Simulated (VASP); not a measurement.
Runs of VASP 6.6.1 on C. The structure is that of space group Fd-3m (No. 227), or close to it. The cells are those of the table. 

| cell | gap on the mesh (eV) | pressure (GPa) |
| --- | --- | --- |
| a = 2.466 Å, angles 60.0°, 2 atoms | (a) | 31.5 |
| a = 2.518 Å, angles 60.0°, 2 atoms | 4.36 | 0.1 |
| a = 2.591 Å, angles 60.0°, 2 atoms | 4.16 | -33.1 |
| a = 2.567 Å, angles 60.0°, 2 atoms | 4.22 | (b) |
| a = 2.440 Å, angles 60.0°, 2 atoms | 4.59 | 50.8 |

Alike in all rows: level r2SCAN; potentials or basis VASP PAW PBE potentials, release 64 (C); no spin polarisation; k mesh 12 × 12 × 12; cutoff (eV) 660.

Q: Fill in the values left out.

A: (a) 4.51; (b) -23.5.

Caveats: the PAW data sets were made with another functional, which shifts forces and pressure a little; the cell stands under pressure (at least some runs); the cell stands under tension (at least some runs).

A k mesh can miss the band edges.

Run times: 5 timed runs behind this (r2SCAN single point; inputs of 2 atoms) needed 32 to 56 s of wall time each (median 37 s), on one MPI rank of various AMD EPYC and Intel Xeon processors. Launch command: `mpirun -np 1 vasp_std > vasp.out`. The hosts were shared with other jobs, which can slow a run.
